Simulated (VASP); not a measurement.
# BN (Fmm2) in VASP: phonons with PBE+D3(BJ)

Aim: the phonons of BN with PBE+D3(BJ).

Everything below comes from runs of VASP 6.6.1. Logs are shortened: lines on timing, memory, paths and dates and some standing lists are left out, and cuts for length are marked.

### 1 The cell of the first run

It takes space group Fmm2 (No. 42, orthorhombic). Conventional cell: a = 2.508 Å, b = 6.679 Å, c = 4.338 Å, α = 90.00°, β = 90.00°, γ = 90.00°. Within 1.9 Å of B (site symmetry mm2) lie 3 N at 1.45 Å. Within 1.9 Å of N (site symmetry mm2) lie 3 B at 1.45 Å.

### 2 Phonons, PBE+D3(BJ)

Contents of INCAR:

```
PREC = Accurate
ENCUT = 600
EDIFF = 1E-8
ISMEAR = 0
SIGMA = 0.01
LREAL = False
LASPH = True
NELM = 120
ALGO = Normal
ISIF = 2
LWAVE = False
LCHARG = False
GGA = PE
IVDW = 12
IBRION = 6
NFREE = 2
POTIM = 0.015
NSW = 1
GGA_COMPAT = False
```

Contents of KPOINTS:

```
Automatic mesh
0
Gamma
  12 12 12
```

Contents of POSCAR:

```
BN
1.0
    0.0000000000      3.3394821732      2.1688319118
    1.2538424683      0.0000000000      2.1688319118
    1.2538424683      3.3394821732      0.0000000000
B N
1 1
Direct
    0.0001068737      0.0001068737      0.9998931263
    0.6665931163      0.6665931163      0.3334068837
```

Potentials or basis: VASP PAW PBE potentials, release 64 (B, N).

Started as:

```bash
$ cat potpaw_PBE.64/B/POTCAR potpaw_PBE.64/N/POTCAR > POTCAR
$ mpirun -np 1 vasp_std > vasp.out
```

OUTCAR:

```text
PREC = Accurate
   ENCUT = 600
   EDIFF = 1E-8
   ISMEAR = 0
   LREAL = False
   LASPH = True
   NELM = 120
   ISIF = 2
   GGA = PE
   IVDW = 12
   IBRION = 6
   NFREE = 2
   POTIM = 0.015
   NSW = 1
 IVDW          = 12

 ion  position               nearest neighbor table
   1  0.000  0.000  1.000-   2 1.45   2 1.45   2 1.45
   2  0.667  0.667  0.333-   1 1.45   1 1.45   1 1.45

  LATTYP: Found a face centered orthorhombic cell.
 ALAT       =     2.5076849366
 B/A-ratio  =     1.7297483269
 C/A-ratio  =     2.6633985191

  Lattice vectors:

 A1 = (  -0.0000000000,   3.3394821732,   2.1688319118)
 A2 = (  -1.2538424683,   3.3394821732,   0.0000000000)
 A3 = (  -1.2538424683,   0.0000000000,   2.1688319118)

Analysis of symmetry for initial positions (statically):
=====================================================================
 Subroutine PRICEL returns:
 Original cell was already a primitive cell.

 Routine SETGRP: Setting up the symmetry group for a
 face centered orthorhombic supercell.

 Subroutine GETGRP returns: Found  4 space group operations
 (whereof  4 operations were pure point group operations)
 out of a pool of  8 trial point group operations.

The static configuration has the point symmetry C_2v.

Analysis of symmetry for dynamics (positions and initial velocities):
=====================================================================
 Subroutine PRICEL returns:
 Original cell was already a primitive cell.

 Routine SETGRP: Setting up the symmetry group for a
 face centered orthorhombic supercell.

 Subroutine GETGRP returns: Found  4 space group operations
 (whereof  4 operations were pure point group operations)
 out of a pool of  8 trial point group operations.

The dynamic configuration has the point symmetry C_2v.

 Subroutine INISYM returns: Found  4 space group operations
 (whereof  4 operations are pure point group operations),
 and found     1 'primitive' translations

----------------------------------------------------------------------------------------

                                     Primitive cell

  volume of cell :      18.1626

  direct lattice vectors                    reciprocal lattice vectors
     0.000000000  3.339482173  2.168831912    -0.398774178  0.149723812  0.230538843
     1.253842468  0.000000000  2.168831912     0.398774178 -0.149723812  0.230538843
     1.253842468  3.339482173  0.000000000     0.398774178  0.149723812 -0.230538843

  length of vectors
     3.981955932  2.505185182  3.567108370     0.484341020  0.484341020  0.484341020

  position of ions in fractional coordinates (direct lattice)
     0.000106874  0.000106874  0.999893126
     0.666593116  0.666593116  0.333406884

  ion indices of the primitive-cell ions
   primitive index   ion index
                 1           1
                 2           2

----------------------------------------------------------------------------------------

 KPOINTS: Automatic mesh

Automatic generation of k-mesh.
 Grid dimensions read from file:
 generate k-points for:   12   12   12

 Generating k-lattice:

  Cartesian coordinates                     Fractional coordinates (reciprocal lattice)
    -0.033231182  0.012476984  0.019211570     0.083333333  0.000000000  0.000000000
     0.033231182 -0.012476984  0.019211570     0.000000000  0.083333333 -0.000000000
     0.033231182  0.012476984 -0.019211570     0.000000000 -0.000000000  0.083333333

  Length of vectors
     0.040361752  0.040361752  0.040361752

  Shift w.r.t. Gamma in fractional coordinates (k-lattice)
     0.000000000  0.000000000  0.000000000

 Subroutine IBZKPT returns following result:
 ===========================================

 Found    280 irreducible k-points:

 Following reciprocal coordinates:
            Coordinates               Weight
  0.000000  0.000000  0.000000      1.000000
  0.083333 -0.000000 -0.000000      8.000000
  0.166667 -0.000000  0.000000      8.000000
  0.250000  0.000000  0.000000      8.000000
  0.333333 -0.000000 -0.000000      8.000000
  0.416667 -0.000000 -0.000000      8.000000
[... 16 lines left out ...]
  0.500000  0.166667  0.000000      8.000000
 -0.416667  0.166667 -0.000000      8.000000
 [... further k-points ...]
   k-points           NKPTS =    280   k-points in BZ     NKDIM =    280   number of bands    NBANDS=      8
   number of dos      NEDOS =    301   number of ions     NIONS =      2
   total plane-waves  NPLWV =  17920
   dimension x,y,z NGX =    32 NGY =   20 NGZ =   28
   dimension x,y,z NGXF=    64 NGYF=   40 NGZF=   56
   ions per type =               1   1
   NGX,Y,Z   is equivalent  to a cutoff of  13.36, 13.27, 13.05 a.u.
   NGXF,Y,Z  is equivalent  to a cutoff of  26.72, 26.54, 26.10 a.u.
 SYSTEM =  unknown system
   PREC   = accura    normal or accurate (medium, high low for compatibility)
   ISTART =      0    job   : 0-new  1-cont  2-samecut
   ICHARG =      2    charge: 1-file 2-atom 10-const
   ISPIN  =      1    spin polarized calculation?
   LNONCOLLINEAR =      F non collinear calculations
   LSORBIT =      F    spin-orbit coupling
   LASPH  =      T    aspherical Exc in radial PAW
   ENCUT  =  600.0 eV  44.10 Ry    6.64 a.u.   7.95  5.00  7.12*2*pi/ulx,y,z
   NELM   =    120;   NELMIN=  2; NELMDL= -5     # of ELM steps
   EDIFF  = 0.1E-07   stopping-criterion for ELM
   LREAL  =      F    real-space projection
   EDIFFG = 0.1E-06   stopping-criterion for IOM
   NSW    =     61    number of steps for IOM
   IBRION =      6    ionic relax: 0-MD 1-quasi-New 2-CG
   NFREE  =      2    steps in history (QN), initial steepest desc. (CG)
   ISIF   =      2    stress and relaxation
   ISYM   =      2    0-nonsym 1-usesym 2-fastsym
   POTIM  = 0.0150    time-step for ionic-motion
   TEBEG  =    0.0;   TEEND  =   0.0 temperature during run
   PSTRESS=    0.0 pullay stress
   NELECT =       8.0000    total number of electrons
   NUPDOWN=      -1.0000    fix difference up-down
   EMIN   =  10.00;   EMAX   =-10.00  energy-range for DOS
   EFERMI =   0.00;   METHOD = LEGACY
   ISMEAR =     0;   SIGMA  =   0.01  broadening in eV -4-tet -1-fermi 0-gaus
   EFERMI_NEDOS =   21; number of points for ismear=-14 and -15
   IALGO  =     38    algorithm
   IMIX   =      4    mixing-type and parameters
     AMIX     =   0.40;   BMIX     =  1.00
     AMIX_MAG =   1.60;   BMIX_MAG =  1.00
  volume/ion in A,a.u.               =       9.08        61.28
  Fermi-wavevector in a.u.,A,eV,Ry     =   1.245601  2.353844 21.109725  1.551521
  Thomas-Fermi vector in A             =   2.379816
   LORBIT       =      0    0 simple, 1 ext, 2 COOP (PROOUT), +10 PAW based schemes
   GGA     = PE    functional components
   LHFCALC =     F    Hartree Fock is set to
   AEXX    =    0.0000 exact exchange contribution
   IVDW    =    12    specifies the selected vdW correction
   LEPSILON=     F    determine dielectric tensor
   LRPA    =     F    only Hartree local field effects (RPA)
 finite differences with symmetry
 non-spin polarized calculation
 Gauss-broadening in eV      SIGMA  =   0.01
  energy-cutoff  :      600.00
  volume of cell :       18.16
 maximum number of plane-waves:       626
   NGX = 15   NGY =  9   NGZ = 15

--------------------------------------- Ionic step        1  -------------------------------------------

 number of electron       8.0000000 magnetization

 Free energy of the ion-electron system (eV)
  ---------------------------------------------------
  ext. energy  EPLUGINS =         0.00000000
  ---------------------------------------------------
  free energy    TOTEN  =       -17.57896170 eV

  energy without entropy =      -17.57896170  energy(sigma->0) =      -17.57896170

------------------------ aborting loop because EDIFF is reached ----------------------------------------

 Edisp (eV)   -0.27996

 E8    (eV) :    -0.0820
[... 105 lines left out ...]
  FREE ENERGIE OF THE ION-ELECTRON SYSTEM (eV)
  ---------------------------------------------------
  free  energy   TOTEN  =       -17.8542923841 eV

  energy  without entropy=      -17.8542923841  energy(sigma->0) =      -17.85429238

[... ionic steps 4 to 10 ...]

--------------------------------------- Ionic step       11  -------------------------------------------

 number of electron       8.0000000 magnetization

------------------------ aborting loop because EDIFF is reached ----------------------------------------
[... 75 lines left out ...]
--------------------------------------- Ionic step       13  -------------------------------------------

 number of electron       8.0000000 magnetization

 Free energy of the ion-electron system (eV)
  ---------------------------------------------------
  ext. energy  EPLUGINS =         0.00000000
  ---------------------------------------------------
  free energy    TOTEN  =       -17.57441248 eV

  energy without entropy =      -17.57441248  energy(sigma->0) =      -17.57441248

 E-fermi :   2.4367     XC(G=0): -10.0336

 val. band max:        2.3459939659   @ k =   0.5000  -0.3333   0.1667
 cond. band min:       6.1009692539   @ k =   0.0000   0.5000   0.5000
 fundamental gap:      3.7549752881
 Fermi energy:         2.4367443097

 k-point     1 :       0.0000    0.0000    0.0000
  band No.  band energies     occupation
      1     -15.5650      2.00000
      2      -1.9035      2.00000
      3       0.7308      2.00000
      4       1.0746      2.00000
      5       7.4212      0.00000
      6      13.5423      0.00000
      7      14.1167      0.00000
      8      15.3382      0.00000
[... 243 lines left out ...]
 k-point    24 :      -0.4167    0.1667   -0.0000
  band No.  band energies     occupation
      1     -12.1148      2.00000
      2      -6.3512      2.00000
      3      -3.2153      2.00000
      4       1.6955      2.00000
      5       6.9777      0.00000
      6      13.8221      0.00000
      7      15.8606      0.00000
      8      17.7908      0.00000

 [... further k-points ...]

------------------------ aborting loop because EDIFF is reached ----------------------------------------

 Edisp (eV)   -0.27996

 E8    (eV) :    -0.0820
[... 25 lines left out ...]
  FREE ENERGIE OF THE ION-ELECTRON SYSTEM (eV)
  ---------------------------------------------------
  free  energy   TOTEN  =       -17.8543690011 eV

  energy  without entropy=      -17.8543690011  energy(sigma->0) =      -17.85436900

 INTERNAL STRAIN TENSORS FROM DISPLACED ATOMS
 ============================================

 INTERNAL STRAIN TENSOR FOR ION    1 for displacements in x,y,z  (eV/Angst):
          X           Y           Z          XY          YZ          ZX
  --------------------------------------------------------------------------------
  x     0.00000     0.00000     0.00000     0.00000     0.00000    12.38088
  y     0.00000     0.00000     0.00000     0.00000    -0.23614     0.00000
  z    12.36256    -0.13658   -12.37336     0.00000     0.00000     0.00000

 INTERNAL STRAIN TENSOR FOR ION    2 for displacements in x,y,z  (eV/Angst):
          X           Y           Z          XY          YZ          ZX
  --------------------------------------------------------------------------------
  x     0.00000     0.00000     0.00000     0.00000     0.00000   -12.37368
  y     0.00000     0.00000     0.00000     0.00000     0.23661     0.00000
  z   -12.36305     0.13413    12.36888     0.00000     0.00000     0.00000

 Eigenvectors and eigenvalues of the dynamical matrix
 ----------------------------------------------------

   1 f  =   40.606706 THz   255.139456 2PiTHz 1354.493903 cm-1   167.935765 meV
             X         Y         Z           dx          dy          dz
      1.253842  3.339482  0.000464     0.751184   -0.000000    0.000000
      1.253842  3.339482  2.891457    -0.660093    0.000000    0.000000

   2 f  =   40.597457 THz   255.081346 2PiTHz 1354.185404 cm-1   167.897516 meV
             X         Y         Z           dx          dy          dz
      1.253842  3.339482  0.000464     0.000000    0.000000    0.751190
      1.253842  3.339482  2.891457     0.000000    0.000000   -0.660086

   3 f  =   22.563505 THz   141.770683 2PiTHz  752.637510 cm-1    93.315116 meV
             X         Y         Z           dx          dy          dz
      1.253842  3.339482  0.000464     0.000000   -0.751181    0.000000
      1.253842  3.339482  2.891457     0.000000    0.660097    0.000000

   4 f/i=    0.000143 THz     0.000901 2PiTHz    0.004781 cm-1     0.000593 meV
             X         Y         Z           dx          dy          dz
      1.253842  3.339482  0.000464     0.000000    0.000000   -0.660086
      1.253842  3.339482  2.891457     0.000000    0.000000   -0.751190

   5 f/i=    0.000248 THz     0.001558 2PiTHz    0.008273 cm-1     0.001026 meV
             X         Y         Z           dx          dy          dz
      1.253842  3.339482  0.000464    -0.000005   -0.660097    0.000000
      1.253842  3.339482  2.891457    -0.000006   -0.751181    0.000000

   6 f/i=    0.000262 THz     0.001649 2PiTHz    0.008753 cm-1     0.001085 meV
             X         Y         Z           dx          dy          dz
      1.253842  3.339482  0.000464     0.660093   -0.000005    0.000000
      1.253842  3.339482  2.891457     0.751184   -0.000006    0.000000

 ELASTIC MODULI CONTR FROM IONIC RELAXATION (kBar)
 Direction    XX          YY          ZZ          XY          YZ          ZX
 --------------------------------------------------------------------------------
 XX        -327.7236      3.5881    327.9440      0.0000     -0.0000      0.0000
 YY           3.5881     -0.0393     -3.5906      0.0000      0.0000     -0.0000
 ZZ         327.9440     -3.5906   -328.1645      0.0000      0.0000     -0.0000
 XY           0.0000      0.0000      0.0000      0.0000      0.0000      0.0000
 YZ          -0.0000      0.0000      0.0000      0.0000     -0.3879      0.0000
 ZX           0.0000     -0.0000     -0.0000      0.0000      0.0000   -328.3408
 --------------------------------------------------------------------------------
```

Wall time 14 min (1 thread of Intel Xeon 8259CL, shared host); peak memory 0.35 GiB.

What came out:

```yaml
Highest_phonon_frequency_at_Γ_LO-TO_splitting_left_out: 1354 cm⁻¹
Dispersion_energy_per_atom: -0.140 eV
```

Phonon frequencies in cm⁻¹ (negative: imaginary):
```tsv
q point	frequencies
(0.000, 0.000, 0.000)	0 0 0 753 1354 1354
```
